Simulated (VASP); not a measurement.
Wanted: the native input for a VASP 6.6.1 run.

- Task: single point
- Functional: LDA
- Potentials or basis: VASP PAW LDA potentials, release 64 (Ti_sv, H)
- Cutoff: 500 eV
- k mesh: 7 × 7 × 4
- Occupations: fermi-dirac, width 0.02 eV
- Spin: no spin polarisation
- Dipole correction: no
- Further INCAR settings: ALGO = Normal; EDIFF = 1e-06; NBANDS = 21

The structure of TiH lies in POSCAR:

```
TiH
1.0
    2.8026622472      0.0000000000      0.0000000000
   -1.4013311236      2.4271767043      0.0000000000
    0.0000000000      0.0000000000      5.1262615083
Ti H
2 2
Direct
    0.0000000000      0.0000000000      0.0000000000
    0.0000000000      0.0000000000      0.5000000000
    0.6666666667      0.3333333333      0.7500000000
    0.3333333333      0.6666666667      0.2500000000
```

One way to write it, as run:

INCAR

```
SYSTEM = TiH
ALGO     = Normal         ! electronic algorithm
EDIFF    = 1E-6           ! SCF threshold, eV
ENCUT    = 500            ! plane-wave cutoff, eV
GGA      = CA             ! functional
GGA_COMPAT= .False.      
ISIF     = 2              ! what is computed and relaxed
ISMEAR   = -1             ! smearing method
LASPH    = .True.         ! aspherical terms in the spheres
LCHARG   = .False.        ! write CHGCAR
LREAL    = .False.        ! projectors in reciprocal space
LWAVE    = .False.        ! write WAVECAR
NBANDS   = 21             ! bands
NELM     = 120            ! most SCF steps
PREC     = Accurate       ! precision mode
SIGMA    = 0.02           ! smearing width, eV
```

KPOINTS

```
k-points
0
Gamma
  7 7 4
  0 0 0
```

Potentials or basis: VASP PAW LDA potentials, release 64 (Ti_sv, H).

Command:

```sh
$ cat potpaw_LDA.64/Ti_sv/POTCAR potpaw_LDA.64/H/POTCAR > POTCAR
$ mpirun -np 1 vasp_std > vasp.out
```

Results of the run:

- Pressure: 0.0 GPa
- Band gap on the k mesh: zero (bands 13 and 14 overlap by 1.33 eV)

Caveat: the k points lie up to 0.37 Å⁻¹ apart, too coarse for converged energies and pressures of a metal.

It took 13 s on 1 thread of Intel(R) Xeon(R) Processor (Emerald Rapids), with other jobs on the host, peak memory 0.14 GiB.
